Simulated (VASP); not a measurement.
# Li7B (Fm-3m) in VASP: relaxation of cell and atoms with PBE

Aim: the relaxation of cell and atoms of Li7B with PBE.

Program: VASP 6.6.1. These are calculated values, not measurements. Logs are shortened: lines on timing, memory, paths and dates and some standing lists are left out, and cuts for length are marked.

**1. The cell of the first run**

It takes space group Fm-3m (No. 225, cubic). The conventional cell has a = 8.202 Å, b = 8.202 Å, c = 8.202 Å, α = 90.00°, β = 90.00°, γ = 90.00°. Within 1.5 Å of Li (site symmetry 4mm) lie 1 B at 1.12 Å. Within 3.9 Å of Li (site symmetry m-3m) lie 6 Li at 2.98 Å. Within 1.5 Å of B (site symmetry m-3m) lie 6 Li at 1.12 Å.

The cell was generated, and may not be a known phase.

**2. Relaxation of cell and atoms, PBE**

Contents of INCAR:

```
PREC = Accurate ; ENCUT = 1230
EDIFF = 1E-7 ; ISMEAR = 0
SIGMA = 0.1 ; LREAL = False
LASPH = True ; NELM = 120
ALGO = Normal ; ISIF = 3
LWAVE = False ; LCHARG = False
GGA = PE ; IBRION = 2
NSW = 90 ; EDIFFG = -0.04
GGA_COMPAT = False ; NELMIN = 4
```

Contents of KPOINTS:

```
regular mesh
0
Gamma
  4 4 4
```

Contents of POSCAR:

```
Li7B
1.0
    0.0000000000      4.1008489000      4.1008489000
    4.1008489000      0.0000000000      4.1008489000
    4.1008489000      4.1008489000      0.0000000000
Li B
7 1
Direct
    0.6368671400      0.3631328600      0.3631328600
    0.3631328600      0.6368671400      0.6368671400
    0.3631328600      0.6368671400      0.3631328600
    0.6368671400      0.3631328600      0.6368671400
    0.3631328600      0.3631328600      0.6368671400
    0.6368671400      0.6368671400      0.3631328600
    0.0000000000      0.0000000000      0.0000000000
    0.5000000000      0.5000000000      0.5000000000
```

Potentials or basis: VASP PAW PBE potentials, release 64 (Li_sv, B_h).

The run is started by

```bash
$ cat potpaw_PBE.64/Li_sv/POTCAR potpaw_PBE.64/B_h/POTCAR > POTCAR
$ mpirun -np 1 vasp_std > vasp.out
```

OUTCAR:

```text
PREC = Accurate
   ENCUT = 1230
   EDIFF = 1E-7
   ISMEAR = 0
   LREAL = False
   LASPH = True
   NELM = 120
   ISIF = 3
   GGA = PE
   IBRION = 2
   NSW = 90
   EDIFFG = -0.04
   NELMIN = 4

 ion  position               nearest neighbor table
   1  0.637  0.363  0.363-   8 1.12   4 1.59   5 1.59   6 1.59   3 1.59   2 2.25
   2  0.363  0.637  0.637-   8 1.12   4 1.59   5 1.59   6 1.59   3 1.59   1 2.25
   3  0.363  0.637  0.363-   8 1.12   2 1.59   5 1.59   6 1.59   1 1.59   4 2.25
   4  0.637  0.363  0.637-   8 1.12   2 1.59   5 1.59   6 1.59   1 1.59   3 2.25
   5  0.363  0.363  0.637-   8 1.12   2 1.59   3 1.59   4 1.59   1 1.59   6 2.25
   6  0.637  0.637  0.363-   8 1.12   2 1.59   3 1.59   4 1.59   1 1.59   5 2.25
   7  0.000  0.000  0.000-
   8  0.500  0.500  0.500-   1 1.12   2 1.12   3 1.12   4 1.12   5 1.12   6 1.12

  LATTYP: Found a face centered cubic cell.
 ALAT       =     8.2016978000

  Lattice vectors:

 A1 = (   0.0000000000,   4.1008489000,   4.1008489000)
 A2 = (   4.1008489000,   0.0000000000,   4.1008489000)
 A3 = (   4.1008489000,   4.1008489000,   0.0000000000)

Analysis of symmetry for initial positions (statically):
=====================================================================
 Subroutine PRICEL returns:
 Original cell was already a primitive cell.

 Routine SETGRP: Setting up the symmetry group for a
 face centered cubic supercell.

 Subroutine GETGRP returns: Found 48 space group operations
 (whereof 48 operations were pure point group operations)
 out of a pool of 48 trial point group operations.

The static configuration has the point symmetry O_h .

Analysis of symmetry for dynamics (positions and initial velocities):
=====================================================================
 Subroutine PRICEL returns:
 Original cell was already a primitive cell.

 Routine SETGRP: Setting up the symmetry group for a
 face centered cubic supercell.

 Subroutine GETGRP returns: Found 48 space group operations
 (whereof 48 operations were pure point group operations)
 out of a pool of 48 trial point group operations.

The dynamic configuration has the point symmetry O_h .

 Subroutine INISYM returns: Found 48 space group operations
 (whereof 48 operations are pure point group operations),
 and found     1 'primitive' translations

----------------------------------------------------------------------------------------

                                     Primitive cell

  volume of cell :     137.9276

  direct lattice vectors                    reciprocal lattice vectors
     0.000000000  4.100848900  4.100848900    -0.121925975  0.121925975  0.121925975
     4.100848900  0.000000000  4.100848900     0.121925975 -0.121925975  0.121925975
     4.100848900  4.100848900  0.000000000     0.121925975  0.121925975 -0.121925975

  length of vectors
     5.799476132  5.799476132  5.799476132     0.211181983  0.211181983  0.211181983

  position of ions in fractional coordinates (direct lattice)
     0.636867140  0.363132860  0.363132860
     0.363132860  0.636867140  0.636867140
     0.363132860  0.636867140  0.363132860
     0.636867140  0.363132860  0.636867140
     0.363132860  0.363132860  0.636867140
     0.636867140  0.636867140  0.363132860
     0.000000000  0.000000000  0.000000000
     0.500000000  0.500000000  0.500000000

  ion indices of the primitive-cell ions
   primitive index   ion index
                 1           1
                 2           2
                 3           3
                 4           4
                 5           5
                 6           6
                 7           7
                 8           8

----------------------------------------------------------------------------------------

 KPOINTS: regular mesh

Automatic generation of k-mesh.
 Grid dimensions read from file:
 generate k-points for:    4    4    4

 Generating k-lattice:

  Cartesian coordinates                     Fractional coordinates (reciprocal lattice)
    -0.030481494  0.030481494  0.030481494     0.250000000  0.000000000  0.000000000
     0.030481494 -0.030481494  0.030481494     0.000000000  0.250000000  0.000000000
     0.030481494  0.030481494 -0.030481494     0.000000000  0.000000000  0.250000000

  Length of vectors
     0.052795496  0.052795496  0.052795496

  Shift w.r.t. Gamma in fractional coordinates (k-lattice)
     0.000000000  0.000000000  0.000000000

 Subroutine IBZKPT returns following result:
 ===========================================

 Found      8 irreducible k-points:

 Following reciprocal coordinates:
            Coordinates               Weight
  0.000000  0.000000  0.000000      1.000000
  0.250000  0.000000  0.000000      8.000000
  0.500000  0.000000  0.000000      4.000000
  0.250000  0.250000  0.000000      6.000000
  0.500000  0.250000  0.000000     24.000000
 -0.250000  0.250000  0.000000     12.000000
  0.500000  0.500000  0.000000      3.000000
 -0.250000  0.500000  0.250000      6.000000
   k-points           NKPTS =      8   k-points in BZ     NKDIM =      8   number of bands    NBANDS=     17
   number of dos      NEDOS =    301   number of ions     NIONS =      8
   total plane-waves  NPLWV = 343000
   dimension x,y,z NGX =    70 NGY =   70 NGZ =   70
   dimension x,y,z NGXF=   140 NGYF=  140 NGZF=  140
   ions per type =               7   1
   NGX,Y,Z   is equivalent  to a cutoff of  20.07, 20.07, 20.07 a.u.
   NGXF,Y,Z  is equivalent  to a cutoff of  40.13, 40.13, 40.13 a.u.
 SYSTEM =  unknown system
   PREC   = accura    normal or accurate (medium, high low for compatibility)
   ISTART =      0    job   : 0-new  1-cont  2-samecut
   ICHARG =      2    charge: 1-file 2-atom 10-const
   ISPIN  =      1    spin polarized calculation?
   LNONCOLLINEAR =      F non collinear calculations
   LSORBIT =      F    spin-orbit coupling
   LASPH  =      T    aspherical Exc in radial PAW
   ENCUT  = 1230.0 eV  90.40 Ry    9.51 a.u.  16.58 16.58 16.58*2*pi/ulx,y,z
   NELM   =    120;   NELMIN=  4; NELMDL= -5     # of ELM steps
   EDIFF  = 0.1E-06   stopping-criterion for ELM
   LREAL  =      F    real-space projection
   EDIFFG = -.4E-01   stopping-criterion for IOM
   NSW    =     90    number of steps for IOM
   IBRION =      2    ionic relax: 0-MD 1-quasi-New 2-CG
   NFREE  =      1    steps in history (QN), initial steepest desc. (CG)
   ISIF   =      3    stress and relaxation
   ISYM   =      2    0-nonsym 1-usesym 2-fastsym
   POTIM  = 0.5000    time-step for ionic-motion
   TEBEG  =    0.0;   TEEND  =   0.0 temperature during run
   PSTRESS=    0.0 pullay stress
   NELECT =      24.0000    total number of electrons
   NUPDOWN=      -1.0000    fix difference up-down
   EMIN   =  10.00;   EMAX   =-10.00  energy-range for DOS
   EFERMI =   0.00;   METHOD = LEGACY
   ISMEAR =     0;   SIGMA  =   0.10  broadening in eV -4-tet -1-fermi 0-gaus
   EFERMI_NEDOS =   21; number of points for ismear=-14 and -15
   IALGO  =     38    algorithm
   IMIX   =      4    mixing-type and parameters
     AMIX     =   0.40;   BMIX     =  1.00
     AMIX_MAG =   1.60;   BMIX_MAG =  1.00
  volume/ion in A,a.u.               =      17.24       116.35
  Fermi-wavevector in a.u.,A,eV,Ry     =   0.913962  1.727138 11.365308  0.835327
  Thomas-Fermi vector in A             =   2.038534
   LORBIT       =      0    0 simple, 1 ext, 2 COOP (PROOUT), +10 PAW based schemes
   GGA     = PE    functional components
   LHFCALC =     F    Hartree Fock is set to
   AEXX    =    0.0000 exact exchange contribution
   IVDW    =     0    specifies the selected vdW correction
   LEPSILON=     F    determine dielectric tensor
   LRPA    =     F    only Hartree local field effects (RPA)
 conjugate gradient relaxation of ions
 non-spin polarized calculation
 Gauss-broadening in eV      SIGMA  =   0.10
  energy-cutoff  :     1230.00
  volume of cell :      137.93
 maximum number of plane-waves:     13600
 NGX is ok and might be reduce to    70

--------------------------------------- Ionic step        1  -------------------------------------------

 number of electron      23.9999993 magnetization

 Free energy of the ion-electron system (eV)
  ---------------------------------------------------
  ext. energy  EPLUGINS =         0.00000000
  ---------------------------------------------------
  free energy    TOTEN  =        42.17603535 eV

  energy without entropy =       42.18582156  energy(sigma->0) =       42.18092845

 E-fermi :   0.3864     XC(G=0):  -6.6694

 val. band max:        0.3816518611   @ k =  -0.2500   0.5000   0.2500
 cond. band min:       0.5579998342   @ k =   0.5000   0.2500   0.0000
 fundamental gap:      0.1763479731
 Fermi energy:         0.3863569400

 k-point     1 :       0.0000    0.0000    0.0000
  band No.  band energies     occupation
      1     -48.5338      2.00000
      2     -47.4166      2.00000
      3     -46.7790      2.00000
      4     -46.7787      2.00000
      5     -46.7787      2.00000
      6     -45.5934      2.00000
[... 9 lines left out ...]
     16       2.5953      0.00000
     17       2.5955      0.00000
[... 257 lines left out ...]
  FREE ENERGIE OF THE ION-ELECTRON SYSTEM (eV)
  ---------------------------------------------------
  free  energy   TOTEN  =        -8.9572170426 eV

  energy  without entropy=       -8.9009939036  energy(sigma->0) =       -8.92910547

[... ionic steps 4 to 13 ...]

--------------------------------------- Ionic step       14  -------------------------------------------

 number of electron      24.0000011 magnetization

------------------------ aborting loop because EDIFF is reached ----------------------------------------

  FORCE on cell =-STRESS in cart. coord.  units (eV):
  Direction    XX          YY          ZZ          XY          YZ          ZX
  --------------------------------------------------------------------------------------
  -------------------------------------------------------------------------------------
  Total       -0.6003430     -0.6003430     -0.6003430      0.0000000      0.0000000      0.0000000
  in kB       -3.8951714     -3.8951714     -3.8951714      0.0000000      0.0000000      0.0000000
  external PRESSURE =      -3.8951714 kB  Pullay stress =       0.0000000 kB
[... 69 lines left out ...]
  energy  without entropy=      -15.8448201248  energy(sigma->0) =      -15.85211894

--------------------------------------- Ionic step       16  -------------------------------------------

 number of electron      24.0000001 magnetization

 Free energy of the ion-electron system (eV)
  ---------------------------------------------------
  ext. energy  EPLUGINS =         0.00000000
  ---------------------------------------------------
  free energy    TOTEN  =       -15.87074123 eV

  energy without entropy =      -15.85619281  energy(sigma->0) =      -15.86346702

 E-fermi :  -0.9513     XC(G=0):  -5.7654

 val. band max:       -1.0066999121   @ k =   0.5000   0.0000   0.0000
 cond. band min:      -0.6840384422   @ k =  -0.2500   0.2500   0.0000
 fundamental gap:      0.3226614699
 Fermi energy:        -0.9512526028

 k-point     1 :       0.0000    0.0000    0.0000
  band No.  band energies     occupation
      1     -48.1221      2.00000
      2     -47.1218      2.00000
      3     -47.1148      2.00000
      4     -47.1148      2.00000
      5     -47.1148      2.00000
      6     -47.1113      2.00000
[... 9 lines left out ...]
     16       0.7532      0.00000
     17       0.7532      0.00000
[... 173 lines left out ...]
  FREE ENERGIE OF THE ION-ELECTRON SYSTEM (eV)
  ---------------------------------------------------
  free  energy   TOTEN  =       -15.8707412325 eV

  energy  without entropy=      -15.8561928121  energy(sigma->0) =      -15.86346702

 reached required accuracy - stopping structural energy minimisation
```

It took 37 min on 1 thread of AMD EPYC 7R43 (Zen 3), shared host; peak memory 0.75 GiB.

Results:

| Property | Result |
| --- | --- |
| Free energy | -15.8707 eV |
| Relaxed volume | 30.85 Å³/atom |
| Relaxed cell | a = 7.041 Å, b = 7.041 Å, c = 7.041 Å, α = 60.00°, β = 60.00°, γ = 60.00° |
| Space group after relaxing (to 0.1 Å) | Fm-3m (No. 225) |
| Energy gained by relaxing | 7255.8 meV/atom |
| Ionic steps | 16 |
| Pressure after relaxing | 0.1 GPa |
| Band gap on the k mesh | zero (filled and empty bands touch) |

Forces in eV/Å, atoms in the order of the input:
```
Li  -0.002  0.000  0.000
Li   0.002  0.000  0.000
Li   0.000 -0.002  0.000
Li   0.000  0.002  0.000
Li   0.000  0.000 -0.002
Li   0.000  0.000  0.002
Li   0.000  0.000  0.000
B    0.000  0.000  0.000
```

The path:
```
step  energy change (eV)  largest force (eV/Å)  pressure (GPa)  volume (Å³)
   1              0.0000               30.7227           77.96       137.93
   2            -50.7554                1.6581            1.17       382.30
   3            -51.1333                1.5809            0.94       372.14
   4            -51.4966                1.5177            0.72       362.43
   5            -57.0279                1.0597           -0.67       232.41
   6            -56.8414                1.3658            6.54       181.08
   7            -57.5760                0.7310            0.30       214.30
   8            -57.7177                0.0164            2.45       196.81
   9            -57.7517                0.3316            1.42       203.46
  10            -57.7556                0.2618            1.63       201.98
  11            -57.8309                0.2535            1.22       208.51
  12            -57.9692                0.2459            0.22       228.95
  13            -57.9417                0.2868           -1.03       273.74
  14            -58.0029                0.2480           -0.39       246.94
  15            -58.0355                0.1292           -0.17       246.86
  16            -58.0468                0.0022            0.09       246.78
```

Final structure:
```xyz
8
Lattice="0.0000 4.9784 4.9784 4.9784 0.0000 4.9784 4.9784 4.9784 0.0000" Properties=species:S:1:pos:R:3 pbc="T T T"
Li    2.8273    4.9784    4.9784
Li    7.1296    4.9784    4.9784
Li    4.9784    2.8273    4.9784
Li    4.9784    7.1296    4.9784
Li    4.9784    4.9784    2.8273
Li    4.9784    4.9784    7.1296
Li    0.0000    0.0000    0.0000
B     4.9784    4.9784    4.9784
```

Levels at points of the mesh, in eV from the Fermi level:
```csv
k point,band 8,band 9,band 10,band 11,band 12,band 13,band 14,band 15,band 16,band 17
"(0.00, 0.00, 0.00)",-5.15,-1.69,-0.06,-0.06,-0.06,1.25,1.25,1.25,1.70,1.70
"(0.50, 0.00, 0.00)",-5.12,-1.54,-0.26,-0.18,-0.18,-0.06,0.88,0.88,2.97,3.29
"(0.50, 0.50, 0.00)",-5.11,-1.12,-1.06,-0.41,-0.41,1.03,1.03,1.03,1.12,3.13
```

Caveat: the volume moved by over 15 % at a fixed basis, so the end points are rough.

The gap in the log of VASP goes by the Fermi energy; the results here count the filled bands.